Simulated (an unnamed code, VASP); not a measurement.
One calculation of NaW, two programs

```
Na W
1.0
     2.62248    0.00000    0.00000
     0.00000    2.62248    0.00000
     0.00000    0.00000    5.56558
Na W
1 1
Direct
  0.50000 0.50000 0.50000
  0.00000 0.00000 0.00000
```

Change from the starting cell: species swapped into the CeAg type (P4/mmm, No. 123).

Alike in both runs: functional PBE; k mesh 20 × 20 × 10; occupations gaussian, width 0.1 eV; no spin polarisation.

The unnamed code relaxed the structure, and its values are those at the end. VASP's run is a single point on that final structure, the one shown.

|  | VASP | unnamed code |
| --- | --- | --- |
| version | VASP 6.6.1 | unnamed code |
| potentials or method | VASP PAW PBE potentials, release 64 (Na_sv, W_sv) | scalar-relativistic, plane waves, PAW |
| plane-wave cutoff (eV) | 1130 | 420 |
| valence electrons in the cell | 23 | 23 |

```csv
,VASP,unnamed code,unnamed code less VASP
gap on the k mesh at the Fermi level (eV),none,none,-
pressure (GPa),0.0,0.0,-0.04
```

A gap of «none» marks a metal or a gap that the smearing closes.

Spin-orbit coupling is off throughout.

How long it took:

|  | unnamed code | VASP |
| --- | --- | --- |
| wall time | 23 s | not given |
| run on | 1 thread | 1 core |
| processor | Arm Neoverse V2 | AMD EPYC 7R43 (Zen 3) |
| launch command | `dft run input.yaml --threads 1 --pin off --max-ram 2560MiB --backend cpu --events-out ev --progress --plain --runs-dir out` | `mpirun -np 1 vasp_std > vasp.out` |

Each time is that of a single run on a host shared with other jobs, which can slow it. The unnamed code's time covers its whole relaxation, of 2 steps. The unnamed code was a development build. These times show the scale of the cost.
